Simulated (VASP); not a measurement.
# Co (Fm-3m) in VASP: a series of runs

Runs on Co. Level: LDA. Tasks: single point.

Everything below comes from runs of VASP 6.6.1. Logs are shortened: lines on timing, memory, paths and dates and some standing lists are left out, and cuts for length are marked.

### Step 1. The cell of the first run

Symmetry: Fm-3m, No. 225, cubic system. The conventional cell has a = 3.375 Å, b = 3.375 Å, c = 3.375 Å, α = 90.00°, β = 90.00°, γ = 90.00°. Co (site symmetry m-3m) has 12 Co at 2.39 Å within 3.2 Å.

### Step 2. Single point, LDA

The input, INCAR:

```
SYSTEM = Co
PREC = Accurate
ENCUT = 520
EDIFF = 1E-7
ISMEAR = -1
SIGMA = 0.1
LREAL = .False.
LASPH = .True.
NELM = 60
ALGO = Normal
ISIF = 2
LWAVE = .False.
LCHARG = .False.
GGA = CA
NBANDS = 10
```

The input, KPOINTS:

```
Automatic mesh
0
Gamma
  26 26 26
  0 0 0
```

The input, POSCAR:

```
Co
1.0
    0.0000000000      1.6876096372      1.6876096372
    1.6876096372      0.0000000000      1.6876096372
    1.6876096372      1.6876096372      0.0000000000
Co
1
Direct
    0.0000000000      0.0000000000      0.0000000000
```

Potentials or basis: VASP PAW LDA potentials, release 64 (Co).

Started as:

```sh
$ cat potpaw_LDA.64/Co/POTCAR > POTCAR
$ mpirun -np 1 vasp_std > vasp.out
```

OUTCAR:

```text
SYSTEM = Co
   PREC = Accurate
   ENCUT = 520
   EDIFF = 1E-7
   ISMEAR = -1
   LREAL = .False.
   LASPH = .True.
   NELM = 60
   ISIF = 2
   GGA = CA

 ion  position               nearest neighbor table
   1  0.000  0.000  0.000-

  LATTYP: Found a face centered cubic cell.
 ALAT       =     3.3752192744

  Lattice vectors:

 A1 = (   0.0000000000,   1.6876096372,   1.6876096372)
 A2 = (   1.6876096372,   0.0000000000,   1.6876096372)
 A3 = (   1.6876096372,   1.6876096372,   0.0000000000)

Analysis of symmetry for initial positions (statically):
=====================================================================
 Subroutine PRICEL returns:
 Original cell was already a primitive cell.

 Routine SETGRP: Setting up the symmetry group for a
 face centered cubic supercell.

 Subroutine GETGRP returns: Found 48 space group operations
 (whereof 48 operations were pure point group operations)
 out of a pool of 48 trial point group operations.

The static configuration has the point symmetry O_h .

Analysis of symmetry for dynamics (positions and initial velocities):
=====================================================================
 Subroutine PRICEL returns:
 Original cell was already a primitive cell.

 Routine SETGRP: Setting up the symmetry group for a
 face centered cubic supercell.

 Subroutine GETGRP returns: Found 48 space group operations
 (whereof 48 operations were pure point group operations)
 out of a pool of 48 trial point group operations.

The dynamic configuration has the point symmetry O_h .

 Subroutine INISYM returns: Found 48 space group operations
 (whereof 48 operations are pure point group operations),
 and found     1 'primitive' translations

----------------------------------------------------------------------------------------

                                     Primitive cell

  volume of cell :       9.6127

  direct lattice vectors                    reciprocal lattice vectors
     0.000000000  1.687609637  1.687609637    -0.296277047  0.296277047  0.296277047
     1.687609637  0.000000000  1.687609637     0.296277047 -0.296277047  0.296277047
     1.687609637  1.687609637  0.000000000     0.296277047  0.296277047 -0.296277047

  length of vectors
     2.386640437  2.386640437  2.386640437     0.513166899  0.513166899  0.513166899

  position of ions in fractional coordinates (direct lattice)
     0.000000000  0.000000000  0.000000000

  ion indices of the primitive-cell ions
   primitive index   ion index
                 1           1

----------------------------------------------------------------------------------------

 KPOINTS: Automatic mesh

Automatic generation of k-mesh.
 Grid dimensions read from file:
 generate k-points for:   26   26   26

 Generating k-lattice:

  Cartesian coordinates                     Fractional coordinates (reciprocal lattice)
    -0.011395271  0.011395271  0.011395271     0.038461538  0.000000000  0.000000000
     0.011395271 -0.011395271  0.011395271     0.000000000  0.038461538  0.000000000
     0.011395271  0.011395271 -0.011395271     0.000000000  0.000000000  0.038461538

  Length of vectors
     0.019737188  0.019737188  0.019737188

  Shift w.r.t. Gamma in fractional coordinates (k-lattice)
     0.000000000  0.000000000  0.000000000

 Subroutine IBZKPT returns following result:
 ===========================================

 Found    511 irreducible k-points:

 Following reciprocal coordinates:
            Coordinates               Weight
  0.000000  0.000000  0.000000      1.000000
  0.038462  0.000000  0.000000      8.000000
  0.076923  0.000000  0.000000      8.000000
  0.115385  0.000000  0.000000      8.000000
  0.153846  0.000000  0.000000      8.000000
  0.192308  0.000000  0.000000      8.000000
[... 16 lines left out ...]
  0.346154  0.038462  0.000000     24.000000
  0.384615  0.038462  0.000000     24.000000
 [... further k-points ...]
   k-points           NKPTS =    511   k-points in BZ     NKDIM =    511   number of bands    NBANDS=     10
   number of dos      NEDOS =    301   number of ions     NIONS =      1
   total plane-waves  NPLWV =   5832
   dimension x,y,z NGX =    18 NGY =   18 NGZ =   18
   dimension x,y,z NGXF=    36 NGYF=   36 NGZF=   36
   ions per type =               1
   NGX,Y,Z   is equivalent  to a cutoff of  12.54, 12.54, 12.54 a.u.
   NGXF,Y,Z  is equivalent  to a cutoff of  25.08, 25.08, 25.08 a.u.
 SYSTEM =  Co
   PREC   = accura    normal or accurate (medium, high low for compatibility)
   ISTART =      0    job   : 0-new  1-cont  2-samecut
   ICHARG =      2    charge: 1-file 2-atom 10-const
   ISPIN  =      1    spin polarized calculation?
   LNONCOLLINEAR =      F non collinear calculations
   LSORBIT =      F    spin-orbit coupling
   LASPH  =      T    aspherical Exc in radial PAW
   ENCUT  =  520.0 eV  38.22 Ry    6.18 a.u.   4.44  4.44  4.44*2*pi/ulx,y,z
   NELM   =     60;   NELMIN=  2; NELMDL= -5     # of ELM steps
   EDIFF  = 0.1E-06   stopping-criterion for ELM
   LREAL  =      F    real-space projection
   EDIFFG = 0.1E-05   stopping-criterion for IOM
   NSW    =      0    number of steps for IOM
   IBRION =     -1    ionic relax: 0-MD 1-quasi-New 2-CG
   NFREE  =      0    steps in history (QN), initial steepest desc. (CG)
   ISIF   =      2    stress and relaxation
   ISYM   =      2    0-nonsym 1-usesym 2-fastsym
   POTIM  = 0.5000    time-step for ionic-motion
   TEBEG  =    0.0;   TEEND  =   0.0 temperature during run
   PSTRESS=    0.0 pullay stress
   NELECT =       9.0000    total number of electrons
   NUPDOWN=      -1.0000    fix difference up-down
   EMIN   =  10.00;   EMAX   =-10.00  energy-range for DOS
   EFERMI =   0.00;   METHOD = LEGACY
   ISMEAR =    -1;   SIGMA  =   0.10  broadening in eV -4-tet -1-fermi 0-gaus
   EFERMI_NEDOS =   21; number of points for ismear=-14 and -15
   IALGO  =     38    algorithm
   IMIX   =      4    mixing-type and parameters
     AMIX     =   0.40;   BMIX     =  1.00
     AMIX_MAG =   1.60;   BMIX_MAG =  1.00
  volume/ion in A,a.u.               =       9.61        64.87
  Fermi-wavevector in a.u.,A,eV,Ry     =   1.601549  3.026490 34.898406  2.564960
  Thomas-Fermi vector in A             =   2.698510
   LORBIT       =      0    0 simple, 1 ext, 2 COOP (PROOUT), +10 PAW based schemes
   GGA     = CA    functional components
   LHFCALC =     F    Hartree Fock is set to
   AEXX    =    0.0000 exact exchange contribution
   IVDW    =     0    specifies the selected vdW correction
   LEPSILON=     F    determine dielectric tensor
   LRPA    =     F    only Hartree local field effects (RPA)
 non-spin polarized calculation
  energy-cutoff  :      520.00
  volume of cell :        9.61
 maximum number of plane-waves:       272
 NGX is ok and might be reduce to    18
   NGX =  9   NGY =  9   NGZ =  9

 number of electron       9.0000007 magnetization

 Free energy of the ion-electron system (eV)
  ---------------------------------------------------
  ext. energy  EPLUGINS =         0.00000000
  ---------------------------------------------------
  free energy    TOTEN  =        -8.09273603 eV

  energy without entropy =       -8.02424758  energy(sigma->0) =       -8.05849180

 E-fermi :  11.7426     XC(G=0): -14.4801

 val. band max:       11.7418756988   @ k =   0.5000   0.3846   0.0385
 cond. band min:      11.7440039909   @ k =  -0.1538   0.1538   0.0000
 fundamental gap:      0.0021282921
 Fermi energy:        11.7426207417

 k-point     1 :       0.0000    0.0000    0.0000
  band No.  band energies     occupation
      1       2.2053      2.00000
      2       9.5861      2.00000
      3       9.5861      2.00000
      4       9.5861      2.00000
      5      11.1278      1.99573
      6      11.1278      1.99573
      7      35.8593      0.00000
      8      41.2681      0.00000
      9      41.2681      0.00000
     10      41.2681      0.00000

 k-point     2 :       0.0385    0.0000    0.0000
  band No.  band energies     occupation
      1       2.2703      2.00000
      2       9.5633      2.00000
      3       9.6043      2.00000
      4       9.6043      2.00000
      5      11.1190      1.99609
      6      11.1190      1.99609
      7      35.7921      0.00000
      8      40.3842      0.00000
      9      41.1909      0.00000
     10      41.1909      0.00000

 k-point     3 :       0.0769    0.0000    0.0000
  band No.  band energies     occupation
      1       2.4636      2.00000
      2       9.4981      2.00000
      3       9.6558      2.00000
      4       9.6558      2.00000
      5      11.0958      1.99690
      6      11.0958      1.99690
      7      35.4739      0.00000
      8      38.8598      0.00000
      9      40.9915      0.00000
     10      40.9915      0.00000

 k-point     4 :       0.1154    0.0000    0.0000
  band No.  band energies     occupation
      1       2.7796      2.00000
      2       9.4001      2.00000
      3       9.7299      2.00000
      4       9.7299      2.00000
      5      11.0690      1.99763
      6      11.0690      1.99763
      7      34.5485      0.00000
      8      37.7397      0.00000
      9      40.7319      0.00000
     10      40.7319      0.00000
[... 222 lines left out ...]
 k-point    22 :       0.3077    0.0385    0.0000
  band No.  band energies     occupation
      1       5.3631      2.00000
      2       9.1458      2.00000
      3       9.7832      2.00000
      4       9.8366      2.00000
      5      11.3673      1.95419
      6      11.5613      1.71953
      7      26.0720      0.00000
      8      35.6087      0.00000
      9      38.2490      0.00000
     10      41.1227      0.00000

 k-point    23 :       0.3462    0.0385    0.0000
  band No.  band energies     occupation
      1       5.8473      2.00000
      2       9.4100      2.00000
      3       9.7006      2.00000
      4       9.7671      2.00000
      5      11.6022      1.60575
      6      11.7376      1.02500
      7      24.3097      0.00000
      8      35.2150      0.00000
      9      38.1094      0.00000
     10      40.6255      0.00000

 k-point    24 :       0.3846    0.0385    0.0000
  band No.  band energies     occupation
      1       6.1755      2.00000
      2       9.6152      2.00000
      3       9.6946      2.00000
      4       9.8717      2.00000
      5      11.8522      0.50104
      6      11.9007      0.34141
      7      22.6853      0.00000
      8      34.8617      0.00000
      9      38.0477      0.00000
     10      40.0297      0.00000

 [... further k-points ...]
[... 5 lines left out ...]
  --------------------------------------------------------------------------------------
  -------------------------------------------------------------------------------------
  Total       -0.0507454     -0.0507454     -0.0507454      0.0000000      0.0000000      0.0000000
  in kB       -8.4578744     -8.4578744     -8.4578744      0.0000000      0.0000000      0.0000000
  external PRESSURE =      -8.4578744 kB  Pullay stress =       0.0000000 kB

 VOLUME and BASIS-vectors are now :
 -----------------------------------------------------------------------------
  energy-cutoff  :      520.00
  volume of cell :        9.61
      direct lattice vectors                 reciprocal lattice vectors
     0.000000000  1.687609637  1.687609637    -0.296277047  0.296277047  0.296277047
     1.687609637  0.000000000  1.687609637     0.296277047 -0.296277047  0.296277047
     1.687609637  1.687609637  0.000000000     0.296277047  0.296277047 -0.296277047

 POSITION                                       TOTAL-FORCE (eV/Angst)
 -----------------------------------------------------------------------------------
      0.00000      0.00000      0.00000        -0.000000      0.000000     -0.000000
 -----------------------------------------------------------------------------------
    total drift:                                0.000000     -0.000000     -0.000000

  FREE ENERGIE OF THE ION-ELECTRON SYSTEM (eV)
  ---------------------------------------------------
  free  energy   TOTEN  =        -8.0927360333 eV

  energy  without entropy=       -8.0242475759  energy(sigma->0) =       -8.05849180
```

Wall time 31 s (1 thread of Intel Xeon Platinum 8375C at 2.90GHz (Ice Lake), shared host); peak memory 0.16 GiB.

What came out:

```yaml
Free_energy: -8.0927 eV
Pressure: -0.8 GPa
```

Caveat: the run has no spin polarisation.

### Step 3. Single point, LDA (volume scaled by 0.96)

The input, INCAR:

```
PREC     = Accurate       # precision mode
ENCUT    = 600            # plane-wave cutoff, eV
EDIFF    = 1E-6           # SCF threshold, eV
ISMEAR   = -1             # smearing method
SIGMA    = 0.1            # smearing width, eV
LREAL    = False          # projectors in reciprocal space
LASPH    = True           # aspherical terms in the spheres
NELM     = 120            # most SCF steps
ALGO     = Normal         # electronic algorithm
ISIF     = 2              # what is computed and relaxed
LWAVE    = False          # write WAVECAR
LCHARG   = True           # write CHGCAR
GGA      = CA             # functional
LELF     = True           # ELF
LVHAR    = True         
NBANDS   = 14             # bands
GGA_COMPAT= False
```

The input, KPOINTS:

```
Automatic mesh
0
Gamma
  18 18 18
```

The input, POSCAR:

```
Co
1.0
    0.0000000000      1.6648013056      1.6648013056
    1.6648013056      0.0000000000      1.6648013056
    1.6648013056      1.6648013056      0.0000000000
Co
1
Direct
    0.0000000000      0.0000000000      0.0000000000
```

Potentials or basis: VASP PAW LDA potentials, release 64 (Co_sv).

Started as:

```sh
$ cat potpaw_LDA.64/Co_sv/POTCAR > POTCAR
$ mpirun -np 1 vasp_std > vasp.out
```

Run time: 19 s. Hardware: 1 thread of Intel Xeon Platinum 8488C (Sapphire Rapids), shared host; peak memory 0.14 GiB.

It converged, with:

| Property | Result |
| --- | --- |
| Free energy | -8.1212 eV |
| Pressure | 10.6 GPa |

Levels at points of the mesh, in eV from the Fermi level:
```
           k point  band 4  band 5  band 6  band 7  band 8  band 9  band 10  band 11  band 12  band 13
(0.00, 0.00, 0.00)  -57.83   -9.89   -2.31   -2.31   -2.31   -0.66    -0.66    24.23    29.94    29.94
(0.50, 0.00, 0.00)  -57.91   -5.63   -2.37   -2.37   -0.27    0.42     0.42     8.19    22.82    27.86
(0.50, 0.50, 0.00)  -58.05   -5.68   -4.95    0.41    0.68    0.68     2.95    11.89    16.69    16.69
```

Caveat: the run has no spin polarisation.
